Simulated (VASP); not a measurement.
Write the native input for VASP 6.6.1 that does the following.

| Quantity | Value |
| --- | --- |
| Task | single point |
| Functional | LDA |
| Potentials or basis | VASP PAW LDA potentials, release 64 (Mn_pv, O) |
| Cutoff | 600 eV |
| k mesh | 8 × 8 × 8 |
| Occupations | fermi-dirac, width 0.03 eV |
| Spin | collinear spin, ferromagnetic start |
| Starting moments | [4.5, 0.0] μB |
| Hubbard terms | Mn d U = 6.4 eV |
| Dipole correction | no |
| Further INCAR settings | ALGO = Normal; EDIFF = 1e-06; NBANDS = 20 |

The structure of MnO lies in POSCAR:

```
MnO
1.0
    0.0000000000      2.2050000000      2.2050000000
    2.2050000000      0.0000000000      2.2050000000
    2.2050000000      2.2050000000      0.0000000000
Mn O
1 1
Direct
    0.0000000000      0.0000000000      0.0000000000
    0.5000000000      0.5000000000      0.5000000000
```

The input as run:

INCAR

```
PREC = Accurate
ENCUT = 600
EDIFF = 1E-6
ISMEAR = -1
SIGMA = 0.03
LREAL = F
LASPH = T
NELM = 200
ALGO = Normal
ISIF = 2
LWAVE = F
LCHARG = T
ISPIN = 2
MAGMOM = 4.5 0
LORBIT = 11
LMAXMIX = 4
LDAU = T
LDAUTYPE = 2
LDAUL = 2 -1
LDAUU = 6.4 0
LDAUJ = 0 0
LDAUPRINT = 1
GGA = CA
LELF = T
LVHAR = T
NBANDS = 20
GGA_COMPAT = F
```

KPOINTS

```
regular mesh
0
Gamma
  8 8 8
```

Potentials or basis: VASP PAW LDA potentials, release 64 (Mn_pv, O).

Launch:

```sh
$ cat potpaw_LDA.64/Mn_pv/POTCAR potpaw_LDA.64/O/POTCAR > POTCAR
$ mpirun -np 1 vasp_std > vasp.out
```

It gave:

```yaml
Pressure: 0.0 GPa
Band_gap_on_the_k_mesh: 0.76 eV (least direct gap 2.92 eV)
Net_moment: 5.00 μB per cell
Site_moments: Mn +4.65; O +0.13 μB
Valence_electrons_inside_the_program's_atomic_spheres: Mn 11.40; O 4.99
```

Caveat: a cell with one magnetic atom can't hold antiferromagnetic order, which such compounds often take.

Wall time 55 s on 1 thread of Intel Xeon 8481C (shared host), peak memory 0.16 GiB.
